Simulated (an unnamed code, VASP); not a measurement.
# Two plane-wave programs on In3As

```
In As
1.0
    -2.39451    2.39451    4.47689
     2.39451   -2.39451    4.47689
     2.39451    2.39451   -4.47689
In As
3 1
Direct
  0.75000 0.25000 0.50000
  0.25000 0.75000 0.50000
  0.50000 0.50000 0.00000
  0.00000 0.00000 0.00000
```

Change from the starting cell: species swapped into the CdPd3 type (I4/mmm, No. 139).

Alike in both runs: functional PBE; k mesh 14 × 14 × 14; occupations gaussian, width 0.1 eV; no spin polarisation.

The unnamed code relaxed the structure, and its values are those at the end. VASP's run is a single point on that final structure, the one shown.

|  | VASP | unnamed code |
| --- | --- | --- |
| version | VASP 6.6.1 | unnamed code |
| potentials or method | VASP PAW PBE potentials, release 64 (In_d, As) | scalar-relativistic, plane waves, PAW |
| plane-wave cutoff (eV) | 520 | 420 |
| valence electrons in the cell | 44 | 54 |

|  | VASP | unnamed code | unnamed code less VASP |
| --- | --- | --- | --- |
| gap on the k mesh at the Fermi level (eV) | none | none | - |
| pressure (GPa) | 0.0 | 0.0 | +0.01 |

A gap of «none» marks a metal or a gap that the smearing closes. With one functional, cell and mesh, what is left measures potentials, basis and numerics. VASP's potentials hold 44 valence electrons a cell and the unnamed code's 54, so a difference there can come from the potentials and not from the codes.

Cost of the runs:

|  | unnamed code | VASP |
| --- | --- | --- |
| wall time | 260 s | not given |
| run on | 1 thread | 1 core |
| processor | Arm Neoverse V2 | AMD EPYC 9R45 (Zen 5) |
| launch command | `dft run input.yaml --threads 1 --pin off --max-ram 2560MiB --backend cpu --events-out ev --progress --plain --runs-dir out` | `mpirun -np 1 vasp_std > vasp.out` |

Each run was timed once on a shared host, so it is rough. The unnamed code's time covers its whole relaxation, of 6 steps. The unnamed code was a development build.
